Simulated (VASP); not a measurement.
# ZnO (P6_3mc) in VASP: further runs

ZnO is run at these levels: PBE; tasks: single point.

All numbers are computed with VASP 6.6.1; they aren't measurements. Logs are shortened: lines on timing, memory, paths and dates and some standing lists are left out, and cuts for length are marked.

## Step 1: The cell of the first run

The structure is hexagonal, space group P6_3mc (No. 186). The conventional cell has a = 3.341 Å, b = 3.341 Å, c = 4.922 Å, α = 90.00°, β = 90.00°, γ = 120.00°. Zn (site symmetry 3m) has 4 O at 1.88 to 2.01 Å within 2.5 Å. O (site symmetry 3m) has 4 Zn at 1.88 to 2.01 Å within 2.5 Å.

## Step 2: Single point, PBE

Contents of INCAR:

```
  ALGO = Normal
  EDIFF = 1E-6
  ENCUT = 1340
  GGA = PE
  GGA_COMPAT = False
  ISIF = 2
  ISMEAR = 0
  LASPH = True
  LCHARG = False
  LREAL = False
  LWAVE = False
  NBANDS = 26
  NELM = 120
  PREC = Accurate
  SIGMA = 0.05
```

Contents of KPOINTS:

```
k-points
0
Gamma
  12 12 6
```

Contents of POSCAR:

```
ZnO
1.0
    3.3409788765      0.0000000000      0.0000000000
   -1.6704894382      2.8933725805      0.0000000000
    0.0000000000      0.0000000000      4.9224254597
Zn O
2 2
Direct
    0.3333333333      0.6666666667      0.0000000000
    0.6666666667      0.3333333333      0.5000000000
    0.3333333333      0.6666666667      0.3821000000
    0.6666666667      0.3333333333      0.8821000000
```

Potentials or basis: VASP PAW PBE potentials, release 64 (Zn, O_h).

On the command line:

```sh
$ cat potpaw_PBE.64/Zn/POTCAR potpaw_PBE.64/O_h/POTCAR > POTCAR
$ mpirun -np 1 vasp_std > vasp.out
```

OUTCAR:

```text
EDIFF = 1E-6
   ENCUT = 1340
   GGA = PE
   ISIF = 2
   ISMEAR = 0
   LASPH = True
   LREAL = False
   NELM = 120
   PREC = Accurate

 ion  position               nearest neighbor table
   1  0.333  0.667  0.000-   3 1.88   4 2.01   4 2.01   4 2.01
   2  0.667  0.333  0.500-   4 1.88   3 2.01   3 2.01   3 2.01
   3  0.333  0.667  0.382-   1 1.88   2 2.01   2 2.01   2 2.01
   4  0.667  0.333  0.882-   2 1.88   1 2.01   1 2.01   1 2.01

  LATTYP: Found a hexagonal cell.
 ALAT       =     3.3409788765
 C/A-ratio  =     1.4733482736

  Lattice vectors:

 A1 = (   3.3409788765,   0.0000000000,   0.0000000000)
 A2 = (  -1.6704894382,   2.8933725805,   0.0000000000)
 A3 = (   0.0000000000,   0.0000000000,   4.9224254597)

Analysis of symmetry for initial positions (statically):
=====================================================================
 Subroutine PRICEL returns:
 Original cell was already a primitive cell.

 Routine SETGRP: Setting up the symmetry group for a
 hexagonal supercell.

 Subroutine GETGRP returns: Found 12 space group operations
 (whereof  6 operations were pure point group operations)
 out of a pool of 24 trial point group operations.

The static configuration has the point symmetry C_3v.
 The point group associated with its full space group is C_6v.

Analysis of symmetry for dynamics (positions and initial velocities):
=====================================================================
 Subroutine PRICEL returns:
 Original cell was already a primitive cell.

 Routine SETGRP: Setting up the symmetry group for a
 hexagonal supercell.

 Subroutine GETGRP returns: Found 12 space group operations
 (whereof  6 operations were pure point group operations)
 out of a pool of 24 trial point group operations.

The dynamic configuration has the point symmetry C_3v.
 The point group associated with its full space group is C_6v.

 Subroutine INISYM returns: Found 12 space group operations
 (whereof  6 operations are pure point group operations),
 and found     1 'primitive' translations

----------------------------------------------------------------------------------------

                                     Primitive cell

  volume of cell :      47.5836

  direct lattice vectors                    reciprocal lattice vectors
     3.340978876  0.000000000  0.000000000     0.299313476  0.172808716  0.000000000
    -1.670489438  2.893372580  0.000000000     0.000000000  0.345617432  0.000000000
     0.000000000  0.000000000  4.922425460     0.000000000  0.000000000  0.203151883

  length of vectors
     3.340978876  3.340978876  4.922425460     0.345617432  0.345617432  0.203151883

  position of ions in fractional coordinates (direct lattice)
     0.333333333  0.666666667  0.000000000
     0.666666667  0.333333333  0.500000000
     0.333333333  0.666666667  0.382100000
     0.666666667  0.333333333  0.882100000

  ion indices of the primitive-cell ions
   primitive index   ion index
                 1           1
                 2           2
                 3           3
                 4           4

----------------------------------------------------------------------------------------

 KPOINTS: k-points

Automatic generation of k-mesh.
 Grid dimensions read from file:
 generate k-points for:   12   12    6

 Generating k-lattice:

  Cartesian coordinates                     Fractional coordinates (reciprocal lattice)
     0.024942790  0.014400726  0.000000000     0.083333333  0.000000000  0.000000000
     0.000000000  0.028801453  0.000000000     0.000000000  0.083333333  0.000000000
     0.000000000  0.000000000  0.033858647     0.000000000  0.000000000  0.166666667

  Length of vectors
     0.028801453  0.028801453  0.033858647

  Shift w.r.t. Gamma in fractional coordinates (k-lattice)
     0.000000000  0.000000000  0.000000000

 Subroutine IBZKPT returns following result:
 ===========================================

 Found     76 irreducible k-points:

 Following reciprocal coordinates:
            Coordinates               Weight
  0.000000  0.000000  0.000000      1.000000
  0.083333  0.000000  0.000000      6.000000
  0.166667 -0.000000  0.000000      6.000000
  0.250000  0.000000  0.000000      6.000000
  0.333333  0.000000  0.000000      6.000000
  0.416667  0.000000  0.000000      6.000000
[... 16 lines left out ...]
  0.250000  0.000000  0.166667     12.000000
  0.333333  0.000000  0.166667     12.000000
 [... further k-points ...]
   k-points           NKPTS =     76   k-points in BZ     NKDIM =     76   number of bands    NBANDS=     26
   number of dos      NEDOS =    301   number of ions     NIONS =      4
   total plane-waves  NPLWV =  96000
   dimension x,y,z NGX =    40 NGY =   40 NGZ =   60
   dimension x,y,z NGXF=    80 NGYF=   80 NGZF=  120
   ions per type =               2   2
   NGX,Y,Z   is equivalent  to a cutoff of  19.90, 19.90, 20.26 a.u.
   NGXF,Y,Z  is equivalent  to a cutoff of  39.81, 39.81, 40.53 a.u.
 SYSTEM =  unknown system
   PREC   = accura    normal or accurate (medium, high low for compatibility)
   ISTART =      0    job   : 0-new  1-cont  2-samecut
   ICHARG =      2    charge: 1-file 2-atom 10-const
   ISPIN  =      1    spin polarized calculation?
   LNONCOLLINEAR =      F non collinear calculations
   LSORBIT =      F    spin-orbit coupling
   LASPH  =      T    aspherical Exc in radial PAW
   ENCUT  = 1340.0 eV  98.49 Ry    9.92 a.u.   9.97  9.97 14.69*2*pi/ulx,y,z
   NELM   =    120;   NELMIN=  2; NELMDL= -5     # of ELM steps
   EDIFF  = 0.1E-05   stopping-criterion for ELM
   LREAL  =      F    real-space projection
   EDIFFG = 0.1E-04   stopping-criterion for IOM
   NSW    =      0    number of steps for IOM
   IBRION =     -1    ionic relax: 0-MD 1-quasi-New 2-CG
   NFREE  =      0    steps in history (QN), initial steepest desc. (CG)
   ISIF   =      2    stress and relaxation
   ISYM   =      2    0-nonsym 1-usesym 2-fastsym
   POTIM  = 0.5000    time-step for ionic-motion
   TEBEG  =    0.0;   TEEND  =   0.0 temperature during run
   PSTRESS=    0.0 pullay stress
   NELECT =      36.0000    total number of electrons
   NUPDOWN=      -1.0000    fix difference up-down
   EMIN   =  10.00;   EMAX   =-10.00  energy-range for DOS
   EFERMI =   0.00;   METHOD = LEGACY
   ISMEAR =     0;   SIGMA  =   0.05  broadening in eV -4-tet -1-fermi 0-gaus
   EFERMI_NEDOS =   21; number of points for ismear=-14 and -15
   IALGO  =     38    algorithm
   IMIX   =      4    mixing-type and parameters
     AMIX     =   0.40;   BMIX     =  1.00
     AMIX_MAG =   1.60;   BMIX_MAG =  1.00
  volume/ion in A,a.u.               =      11.90        80.28
  Fermi-wavevector in a.u.,A,eV,Ry     =   1.491729  2.818959 30.276436  2.225255
  Thomas-Fermi vector in A             =   2.604347
   LORBIT       =      0    0 simple, 1 ext, 2 COOP (PROOUT), +10 PAW based schemes
   GGA     = PE    functional components
   LHFCALC =     F    Hartree Fock is set to
   AEXX    =    0.0000 exact exchange contribution
   IVDW    =     0    specifies the selected vdW correction
   LEPSILON=     F    determine dielectric tensor
   LRPA    =     F    only Hartree local field effects (RPA)
 non-spin polarized calculation
 Gauss-broadening in eV      SIGMA  =   0.05
  energy-cutoff  :     1340.00
  volume of cell :       47.58
 maximum number of plane-waves:      5331
 NGX is ok and might be reduce to    40

 number of electron      36.0000002 magnetization

 Free energy of the ion-electron system (eV)
  ---------------------------------------------------
  ext. energy  EPLUGINS =         0.00000000
  ---------------------------------------------------
  free energy    TOTEN  =       -17.66396895 eV

  energy without entropy =      -17.66396895  energy(sigma->0) =      -17.66396895

 E-fermi :   1.8090     XC(G=0): -10.9088

 val. band max:        1.5121057512   @ k =   0.0000   0.0000   0.0000
 cond. band min:       2.3238226862   @ k =   0.0000   0.0000   0.0000
 fundamental gap:      0.8117169349
 Fermi energy:         1.8090019121

 k-point     1 :       0.0000    0.0000    0.0000
  band No.  band energies     occupation
      1     -16.5816      2.00000
      2     -15.7203      2.00000
      3      -4.1372      2.00000
      4      -4.1372      2.00000
      5      -4.1003      2.00000
      6      -3.9133      2.00000
[... 18 lines left out ...]
     25      15.1114      0.00000
     26      17.3069      0.00000

 k-point     2 :       0.0833    0.0000    0.0000
  band No.  band energies     occupation
      1     -16.5465      2.00000
      2     -15.7103      2.00000
      3      -4.1943      2.00000
      4      -4.1176      2.00000
      5      -4.0601      2.00000
      6      -3.9457      2.00000
[... 18 lines left out ...]
     25      15.2169      0.00000
     26      17.2096      0.00000

 k-point     3 :       0.1667   -0.0000    0.0000
  band No.  band energies     occupation
      1     -16.4473      2.00000
      2     -15.6850      2.00000
      3      -4.2920      2.00000
      4      -4.0667      2.00000
      5      -4.0135      2.00000
      6      -3.9619      2.00000
[... 18 lines left out ...]
     25      15.4000      0.00000
     26      16.0730      0.00000

 k-point     4 :       0.2500    0.0000    0.0000
  band No.  band energies     occupation
      1     -16.3021      2.00000
      2     -15.6572      2.00000
      3      -4.3859      2.00000
      4      -4.0251      2.00000
      5      -4.0057      2.00000
      6      -3.9035      2.00000
[... 18 lines left out ...]
     25      14.9032      0.00000
     26      15.3777      0.00000
[... 496 lines left out ...]
      1     -16.3966      2.00000
      2     -15.7358      2.00000
      3      -4.3389      2.00000
      4      -4.1418      2.00000
      5      -4.0609      2.00000
      6      -4.0185      2.00000
[... 18 lines left out ...]
     25      15.1129      0.00000
     26      15.5704      0.00000

 k-point    23 :       0.2500    0.0000    0.1667
  band No.  band energies     occupation
      1     -16.2577      2.00000
      2     -15.6984      2.00000
      3      -4.4353      2.00000
      4      -4.1640      2.00000
      5      -3.9944      2.00000
      6      -3.9408      2.00000
[... 18 lines left out ...]
     25      14.8318      0.00000
     26      15.1612      0.00000

 k-point    24 :       0.3333    0.0000    0.1667
  band No.  band energies     occupation
      1     -16.1034      2.00000
      2     -15.6727      2.00000
      3      -4.4858      2.00000
      4      -4.1968      2.00000
      5      -3.9387      2.00000
      6      -3.8499      2.00000
[... 18 lines left out ...]
     25      14.5742      0.00000
     26      15.0995      0.00000

 [... further k-points ...]

------------------------ aborting loop because EDIFF is reached ----------------------------------------

  FORCE on cell =-STRESS in cart. coord.  units (eV):
  Direction    XX          YY          ZZ          XY          YZ          ZX
  --------------------------------------------------------------------------------------
  -------------------------------------------------------------------------------------
  Total        0.0169034      0.0169034      6.3602514      0.0000000      0.0000000      0.0000000
  in kB        0.5691496      0.5691496    214.1547074      0.0000000      0.0000000      0.0000000
  external PRESSURE =      71.7643356 kB  Pullay stress =       0.0000000 kB

 VOLUME and BASIS-vectors are now :
 -----------------------------------------------------------------------------
  energy-cutoff  :     1340.00
  volume of cell :       47.58
      direct lattice vectors                 reciprocal lattice vectors
     3.340978876  0.000000000  0.000000000     0.299313476  0.172808716  0.000000000
    -1.670489438  2.893372580  0.000000000     0.000000000  0.345617432  0.000000000
     0.000000000  0.000000000  4.922425460     0.000000000  0.000000000  0.203151883

 POSITION                                       TOTAL-FORCE (eV/Angst)
 -----------------------------------------------------------------------------------
     -0.00000      1.92892      0.00000        -0.000000      0.000000     -1.012933
      1.67049      0.96446      2.46121         0.000000     -0.000000     -1.012933
     -0.00000      1.92892      1.88086         0.000000     -0.000000      1.012933
      1.67049      0.96446      4.34207        -0.000000     -0.000000      1.012933
 -----------------------------------------------------------------------------------
    total drift:                               -0.000000      0.000000      0.001068

  FREE ENERGIE OF THE ION-ELECTRON SYSTEM (eV)
  ---------------------------------------------------
  free  energy   TOTEN  =       -17.6639689489 eV

  energy  without entropy=      -17.6639689489  energy(sigma->0) =      -17.66396895
```

Run time: 11 min. Hardware: 1 thread of AMD EPYC 7R43 (Zen 3), shared host; peak memory 0.48 GiB.

What came out:

- Free energy: -17.6640 eV
- Pressure: 7.2 GPa
- Largest force: 1.013 eV/Å
- Band gap on the k mesh: 0.81 eV

Forces on the atoms (eV/Å):
```
Zn   0.000  0.000 -1.013
Zn   0.000  0.000 -1.013
O    0.000  0.000  1.013
O    0.000  0.000  1.013
```

Stress tensor (GPa, compression positive):
```
 0.06  0.00  0.00
 0.00  0.06  0.00
 0.00  0.00 21.42
```

Levels at points of the mesh, in eV from the valence-band top:
```csv
k point,band 16,band 17,band 18,band 19,band 20,band 21
"(0.00, 0.00, 0.00)",-0.06,-0.06,0.00,0.81,4.96,9.06
"(0.50, 0.00, 0.00)",-2.55,-1.20,-0.78,5.65,6.70,8.01
"(0.00, 0.00, 0.50)",-0.54,-0.54,-0.54,3.57,3.57,10.81
"(0.50, 0.00, 0.50)",-1.58,-1.07,-1.07,5.82,5.82,8.28
```

Caveat: the stress differs along the axes, from 0 to 21 GPa; forces of over 1 eV/Å act on the atoms, so gaps and moduli don't describe the material at rest.

(Part 1 of 2 ends here.)
